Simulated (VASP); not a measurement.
Input of a VASP 6.6.1 run:

File INCAR:

```
SYSTEM = Sr
ALGO = Normal ; EDIFF = 1E-6
ENCUT = 520 ; ISIF = 2
ISMEAR = -1 ; LASPH = .True.
LCHARG = .False. ; LREAL = .False.
LWAVE = .False. ; NBANDS = 11
NELM = 100 ; PREC = Accurate
SIGMA = 0.08
```

KPOINTS

```
k-points
0
Gamma
  10 10 10
  0 0 0
```

The input POSCAR:

```
Sr
1.0
    0.0000000000      3.0423500000      3.0727735000
    3.0423500000      0.0000000000      3.0727735000
    3.0423500000      3.0423500000      0.0000000000
Sr
1
Direct
    0.0000000000      0.0000000000      0.0000000000
```

Potentials or basis: VASP PAW LDA potentials, release 64 (Sr_sv).

The run is started by

```bash
$ cat potpaw_LDA.64/Sr_sv/POTCAR > POTCAR
$ mpirun -np 1 vasp_std > vasp.out
```

Predict the band gap on the k mesh.

zero (bands 5 and 6 overlap by 0.05 eV).

Estimate the pressure.

-1.6 GPa.

Caveat: the cell differs from its parent crystal (zz strain of +1 %).

Time and hardware: the LDA single point behind this took 25 s of wall time on one MPI rank of Intel Xeon (Emerald Rapids). The host was shared with other jobs, which can slow a run.
